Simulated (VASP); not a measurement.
# C in VASP: single point with PBEsol+D3(BJ)

Aim: the single point of C with PBEsol+D3(BJ).

Program: VASP 6.6.1. These are calculated values, not measurements. Logs are shortened: lines on timing, memory, paths and dates and some standing lists are left out, and cuts for length are marked.

### 1 The cell of the first run

The cell holds a slab with vacuum, 2 atoms: a = 2.459 Å, b = 2.459 Å, c = 20.860 Å, α = 90.00°, β = 90.00°, γ = 120.00°.

### 2 Single point, PBEsol+D3(BJ)

INCAR reads:

```
  PREC = Accurate
  ENCUT = 520
  EDIFF = 1E-6
  ISMEAR = 0
  SIGMA = 0.04
  LREAL = False
  LASPH = True
  NELM = 120
  ALGO = Normal
  ISIF = 2
  LWAVE = False
  LCHARG = False
  LDIPOL = True
  IDIPOL = 3
  DIPOL = 0.5 0.5 0.622
  GGA = PS
  IVDW = 12
  NBANDS = 11
  GGA_COMPAT = False
  NELMDL = -8
```

KPOINTS reads:

```
regular mesh
0
Gamma
  15 15 1
```

POSCAR reads:

```
C
1.0
    2.4585559945      0.0000000000      0.0000000000
   -1.2292779972      2.1291719478      0.0000000000
    0.0000000000      0.0000000000     20.8604452220
C
2
Direct
    1.0000000000      0.0000000000      0.6212243325
    0.3333333333      0.6666666667      0.6217903078
```

Potentials or basis: VASP PAW PBE potentials, release 64 (C).

Run with:

```
cat potpaw_PBE.64/C/POTCAR > POTCAR
mpirun -np 1 vasp_std > vasp.out
```

OUTCAR:

```text
PREC = Accurate
   ENCUT = 520
   EDIFF = 1E-6
   ISMEAR = 0
   LREAL = False
   LASPH = True
   NELM = 120
   ISIF = 2
   GGA = PS
   IVDW = 12
   NELMDL = -8
 IVDW          = 12

 ion  position               nearest neighbor table
   1  0.000  0.000  0.621-   2 1.42   2 1.42   2 1.42
   2  0.333  0.667  0.622-   1 1.42   1 1.42   1 1.42

  LATTYP: Found a hexagonal cell.
 ALAT       =     2.4585559945
 C/A-ratio  =     8.4848363302

  Lattice vectors:

 A1 = (   2.4585559945,   0.0000000000,   0.0000000000)
 A2 = (  -1.2292779972,   2.1291719478,   0.0000000000)
 A3 = (   0.0000000000,   0.0000000000,  20.8604452220)

Analysis of symmetry for initial positions (statically):
=====================================================================
 Subroutine PRICEL returns:
 Original cell was already a primitive cell.

 Routine SETGRP: Setting up the symmetry group for a
 hexagonal supercell.

 Subroutine GETGRP returns: Found 12 space group operations
 (whereof  6 operations were pure point group operations)
 out of a pool of 24 trial point group operations.

The static configuration has the point symmetry C_3v.
 The point group associated with its full space group is D_3d.

Analysis of symmetry for dynamics (positions and initial velocities):
=====================================================================
 Subroutine PRICEL returns:
 Original cell was already a primitive cell.

 Routine SETGRP: Setting up the symmetry group for a
 hexagonal supercell.

 Subroutine GETGRP returns: Found 12 space group operations
 (whereof  6 operations were pure point group operations)
 out of a pool of 24 trial point group operations.

The dynamic configuration has the point symmetry C_3v.
 The point group associated with its full space group is D_3d.

 Subroutine INISYM returns: Found 12 space group operations
 (whereof  6 operations are pure point group operations),
 and found     1 'primitive' translations

----------------------------------------------------------------------------------------

                                     Primitive cell

  volume of cell :     109.1979

  direct lattice vectors                    reciprocal lattice vectors
     2.458555995  0.000000000  0.000000000     0.406742821  0.234833077  0.000000000
    -1.229277997  2.129171948  0.000000000     0.000000000  0.469666154  0.000000000
     0.000000000  0.000000000 20.860445222     0.000000000  0.000000000  0.047937615

  length of vectors
     2.458555995  2.458555994 20.860445222     0.469666154  0.469666154  0.047937615

  position of ions in fractional coordinates (direct lattice)
     0.000000000  0.000000000  0.621224332
     0.333333333  0.666666667  0.621790308

  ion indices of the primitive-cell ions
   primitive index   ion index
                 1           1
                 2           2

----------------------------------------------------------------------------------------

 KPOINTS: regular mesh

Automatic generation of k-mesh.
 Grid dimensions read from file:
 generate k-points for:   15   15    1

 Generating k-lattice:

  Cartesian coordinates                     Fractional coordinates (reciprocal lattice)
     0.027116188  0.015655538  0.000000000     0.066666667  0.000000000  0.000000000
     0.000000000  0.031311077  0.000000000     0.000000000  0.066666667  0.000000000
     0.000000000  0.000000000  0.047937615     0.000000000  0.000000000  1.000000000

  Length of vectors
     0.031311077  0.031311077  0.047937615

  Shift w.r.t. Gamma in fractional coordinates (k-lattice)
     0.000000000  0.000000000  0.000000000

 Subroutine IBZKPT returns following result:
 ===========================================

 Found     27 irreducible k-points:

 Following reciprocal coordinates:
            Coordinates               Weight
  0.000000  0.000000  0.000000      1.000000
  0.066667  0.000000  0.000000      6.000000
  0.133333 -0.000000  0.000000      6.000000
  0.200000  0.000000  0.000000      6.000000
  0.266667 -0.000000  0.000000      6.000000
  0.333333  0.000000  0.000000      6.000000
[... 16 lines left out ...]
  0.333333  0.200000  0.000000     12.000000
  0.400000  0.200000  0.000000      6.000000
 [... further k-points ...]
   k-points           NKPTS =     27   k-points in BZ     NKDIM =     27   number of bands    NBANDS=     11
   number of dos      NEDOS =    301   number of ions     NIONS =      2
   total plane-waves  NPLWV =  51840
   dimension x,y,z NGX =    18 NGY =   18 NGZ =  160
   dimension x,y,z NGXF=    36 NGYF=   36 NGZF=  320
   ions per type =               2
   NGX,Y,Z   is equivalent  to a cutoff of  12.17, 12.17, 12.75 a.u.
   NGXF,Y,Z  is equivalent  to a cutoff of  24.34, 24.34, 25.50 a.u.
 SYSTEM =  unknown system
   PREC   = accura    normal or accurate (medium, high low for compatibility)
   ISTART =      0    job   : 0-new  1-cont  2-samecut
   ICHARG =      2    charge: 1-file 2-atom 10-const
   ISPIN  =      1    spin polarized calculation?
   LNONCOLLINEAR =      F non collinear calculations
   LSORBIT =      F    spin-orbit coupling
   LASPH  =      T    aspherical Exc in radial PAW
   ENCUT  =  520.0 eV  38.22 Ry    6.18 a.u.   4.57  4.57 38.79*2*pi/ulx,y,z
   NELM   =    120;   NELMIN=  2; NELMDL= -8     # of ELM steps
   EDIFF  = 0.1E-05   stopping-criterion for ELM
   LREAL  =      F    real-space projection
   EDIFFG = 0.1E-04   stopping-criterion for IOM
   NSW    =      0    number of steps for IOM
   IBRION =     -1    ionic relax: 0-MD 1-quasi-New 2-CG
   NFREE  =      0    steps in history (QN), initial steepest desc. (CG)
   ISIF   =      2    stress and relaxation
   ISYM   =      2    0-nonsym 1-usesym 2-fastsym
   POTIM  = 0.5000    time-step for ionic-motion
   TEBEG  =    0.0;   TEEND  =   0.0 temperature during run
   PSTRESS=    0.0 pullay stress
   NELECT =       8.0000    total number of electrons
   NUPDOWN=      -1.0000    fix difference up-down
   EMIN   =  10.00;   EMAX   =-10.00  energy-range for DOS
   EFERMI =   0.00;   METHOD = LEGACY
   ISMEAR =     0;   SIGMA  =   0.04  broadening in eV -4-tet -1-fermi 0-gaus
   EFERMI_NEDOS =   21; number of points for ismear=-14 and -15
   IALGO  =     38    algorithm
   IMIX   =      4    mixing-type and parameters
     AMIX     =   0.40;   BMIX     =  1.00
     AMIX_MAG =   1.60;   BMIX_MAG =  1.00
  volume/ion in A,a.u.               =      54.60       368.45
  Fermi-wavevector in a.u.,A,eV,Ry     =   0.685015  1.294490  6.384472  0.469245
  Thomas-Fermi vector in A             =   1.764834
   LORBIT       =      0    0 simple, 1 ext, 2 COOP (PROOUT), +10 PAW based schemes
   GGA     = PS    functional components
   LHFCALC =     F    Hartree Fock is set to
   AEXX    =    0.0000 exact exchange contribution
   IVDW    =    12    specifies the selected vdW correction
   LEPSILON=     F    determine dielectric tensor
   LRPA    =     F    only Hartree local field effects (RPA)
 non-spin polarized calculation
 Gauss-broadening in eV      SIGMA  =   0.04
  energy-cutoff  :      520.00
  volume of cell :      109.20
 maximum number of plane-waves:      2979
   NGX =  9   NGY =  9   NGZ = 77

 dipolmoment           0.000000      0.000000     -0.000001 electrons x Angstroem

 number of electron       7.9999997 magnetization

 dipolmoment           0.000000      0.000000      0.000001 electrons x Angstroem

 Free energy of the ion-electron system (eV)
  ---------------------------------------------------
  ext. energy  EPLUGINS =         0.00000000
  ---------------------------------------------------
  free energy    TOTEN  =       -19.27943260 eV

  energy without entropy =      -19.27903140  energy(sigma->0) =      -19.27923200

 E-fermi :  -2.8561     XC(G=0):  -2.1020

 val. band max:       -2.8560701210   @ k =   0.3333   0.3333   0.0000
 cond. band min:      -2.8560676811   @ k =   0.3333   0.3333   0.0000
 fundamental gap:      0.0000024398
 Fermi energy:        -2.8560689012

 k-point     1 :       0.0000    0.0000    0.0000
  band No.  band energies     occupation
      1     -22.4123      2.00000
      2     -10.5654      2.00000
      3      -5.8573      2.00000
      4      -5.8573      2.00000
      5       0.5245      0.00000
      6       1.3299      0.00000
      7       1.4849      0.00000
      8       2.4179      0.00000
      9       2.8144      0.00000
     10       4.8902      0.00000
     11       5.4860      0.00000

 k-point     2 :       0.0667    0.0000    0.0000
  band No.  band energies     occupation
      1     -22.3067      2.00000
      2     -10.4387      2.00000
      3      -6.2830      2.00000
      4      -6.0835      2.00000
      5       0.6675      0.00000
      6       1.4753      0.00000
      7       1.6320      0.00000
      8       2.5638      0.00000
      9       2.9597      0.00000
     10       4.4897      0.00000
     11       5.0289      0.00000

 k-point     3 :       0.1333   -0.0000    0.0000
  band No.  band energies     occupation
      1     -21.9905      2.00000
      2     -10.0606      2.00000
      3      -7.4148      2.00000
      4      -6.6557      2.00000
      5       1.0966      0.00000
      6       1.9111      0.00000
      7       2.0733      0.00000
      8       3.0010      0.00000
      9       3.3956      0.00000
     10       4.9221      0.00000
     11       5.4029      0.00000

 k-point     4 :       0.2000    0.0000    0.0000
  band No.  band energies     occupation
      1     -21.4658      2.00000
      2      -9.4386      2.00000
      3      -8.9684      2.00000
      4      -7.3697      2.00000
      5       1.8111      0.00000
      6       2.6349      0.00000
      7       2.8089      0.00000
      8       3.7273      0.00000
      9       4.1204      0.00000
     10       5.3958      0.00000
     11       5.6053      0.00000

 k-point     5 :       0.2667   -0.0000    0.0000
  band No.  band energies     occupation
      1     -20.7369      2.00000
      2     -10.7093      2.00000
      3      -8.5861      2.00000
      4      -8.0634      2.00000
      5       2.8066      0.00000
      6       3.5920      0.00000
      7       3.8374      0.00000
      8       4.0366      0.00000
      9       4.7678      0.00000
     10       5.0595      0.00000
     11       5.2510      0.00000
[... 211 lines left out ...]
 k-point    21 :       0.2000    0.2000    0.0000
  band No.  band energies     occupation
      1     -19.6091      2.00000
      2     -11.7642      2.00000
      3     -10.3569      2.00000
      4      -7.2875      2.00000
      5       2.0863      0.00000
      6       4.3798      0.00000
      7       5.2088      0.00000
      8       5.4574      0.00000
      9       6.3215      0.00000
     10       6.7399      0.00000
     11       7.9684      0.00000

 k-point    22 :       0.2667    0.2000    0.0000
  band No.  band energies     occupation
      1     -18.6060      2.00000
      2     -13.0563      2.00000
      3     -11.1808      2.00000
      4      -6.1818      2.00000
      5       0.5960      0.00000
      6       5.7870      0.00000
      7       6.5742      0.00000
      8       6.9277      0.00000
      9       7.7138      0.00000
     10       8.1262      0.00000
     11       8.3022      0.00000

 k-point    23 :       0.3333    0.2000    0.0000
  band No.  band energies     occupation
      1     -17.4495      2.00000
      2     -14.5004      2.00000
      3     -11.6044      2.00000
      4      -5.0304      2.00000
      5      -0.8100      0.00000
      6       7.4374      0.00000
      7       7.9409      0.00000
      8       8.1136      0.00000
      9       8.6927      0.00000
     10       9.1882      0.00000
     11       9.9200      0.00000

 k-point    24 :       0.4000    0.2000    0.0000
  band No.  band energies     occupation
      1     -16.4889      2.00000
      2     -15.5730      2.00000
      3     -11.7359      2.00000
      4      -4.3706      2.00000
      5      -1.5597      0.00000
      6       8.0364      0.00000
      7       8.4510      0.00000
      8       9.1898      0.00000
      9       9.4001      0.00000
     10      10.4740      0.00000
     11      10.7403      0.00000

 [... further k-points ...]

------------------------ aborting loop because EDIFF is reached ----------------------------------------

 vacuum level on the upper side and lower side of the slab       (xc-potential included)        -0.261        -0.269

 Edisp (eV)   -0.09826

 E8    (eV) :    -0.0506

  FORCE on cell =-STRESS in cart. coord.  units (eV):
  Direction    XX          YY          ZZ          XY          YZ          ZX
  --------------------------------------------------------------------------------------
  -------------------------------------------------------------------------------------
  Total       0.11390     0.11390    -0.01289     0.00000    -0.00000    -0.00000
  in kB       1.67121     1.67121    -0.18906     0.00000    -0.00000    -0.00000
  external pressure =        1.05 kB  Pullay stress =        0.00 kB

 VOLUME and BASIS-vectors are now :
 -----------------------------------------------------------------------------
  energy-cutoff  :      520.00
  volume of cell :      109.20
      direct lattice vectors                 reciprocal lattice vectors
     2.458555995  0.000000000  0.000000000     0.406742821  0.234833077  0.000000000
    -1.229277997  2.129171948  0.000000000     0.000000000  0.469666154  0.000000000
     0.000000000  0.000000000 20.860445222     0.000000000  0.000000000  0.047937615

 POSITION                                       TOTAL-FORCE (eV/Angst)
 -----------------------------------------------------------------------------------
      0.00000      0.00000     12.95902         0.000000     -0.000000      0.199568
     -0.00000      1.41945     12.97082        -0.000000      0.000000     -0.199568
 -----------------------------------------------------------------------------------
    total drift:                                0.000000      0.000000      0.000009

  FREE ENERGIE OF THE ION-ELECTRON SYSTEM (eV)
  ---------------------------------------------------
  free  energy   TOTEN  =       -19.3776900010 eV

  energy  without entropy=      -19.3772887996  energy(sigma->0) =      -19.37748940

 vacuum level on the upper side and lower side of the slab         1.208         1.205
```

Wall time 32 s (1 thread of Intel Xeon 8481C, shared host); peak memory 0.22 GiB.

What came out:

```
Free energy                : -19.3777 eV
Largest force              : 0.200 eV/Å
Band gap on the k mesh     : zero (filled and empty bands touch)
Dispersion energy per atom : -0.049 eV
```

Forces in eV/Å, atoms in the order of the input:
```
C    0.000  0.000  0.200
C    0.000  0.000 -0.200
```

Levels at points of the mesh, in eV from the Fermi level:
| k point | band 1 | band 2 | band 3 | band 4 | band 5 | band 6 | band 7 | band 8 | band 9 |
| --- | --- | --- | --- | --- | --- | --- | --- | --- | --- |
| (0.00, 0.00, 0.00) | -19.56 | -7.71 | -3.00 | -3.00 | 3.38 | 4.19 | 4.34 | 5.27 | 5.67 |

Caveat: the PAW data sets were made with another functional, which shifts forces and pressure a little.
